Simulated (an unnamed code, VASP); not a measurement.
One calculation of CoSi2, two programs

```
Co Si
1.0
     0.00000    2.82064    2.67994
     2.67994    0.00000    2.67994
     2.67994    2.82064    0.00000
Co Si
1 2
Direct
  0.00000 0.00000 0.00000
  0.25000 0.25000 0.25000
  0.75000 0.75000 0.75000
```

Change from the starting cell: strain +0.0525 x Voigt [0, 1, 0, 0, 0, 0], atoms carried along.

Alike in both runs: task single point; functional PBE; k mesh 16 × 16 × 16; occupations gaussian, width 0.15 eV; no spin polarisation.

```csv
,VASP,unnamed code
version,VASP 6.6.1,unnamed code
potentials or method,"VASP PAW PBE potentials, release 64 (Co, Si)","scalar-relativistic, plane waves, PAW"
plane-wave cutoff (eV),520,420
valence electrons in the cell,17,25
```

|  | VASP | unnamed code | unnamed code less VASP |
| --- | --- | --- | --- |
| gap on the k mesh at the Fermi level (eV) | none | none | - |
| pressure (GPa) | -8.1 | -8.0 | +0.10 |
| traceless stress, the component that is largest in VASP (GPa) | -2.31 | -2.33 | -0.014 |

A gap of «none» marks a metal or a gap that the smearing closes. VASP's potentials hold 17 valence electrons a cell and the unnamed code's 25, so a difference there can come from the potentials and not from the codes.

Run times:

- unnamed code: 10 s of wall time on 1 thread of an AMD EPYC 7R43 (Zen 3), started by `dft run input.yaml --threads 1 --pin off --max-ram 2560MiB --backend cpu --events-out ev --progress --plain --runs-dir out`.

Each run was timed once on a host shared with other jobs, which can slow it. A run may also have computed things that aren't shown. The unnamed code was a development build. These times show the scale of the cost.
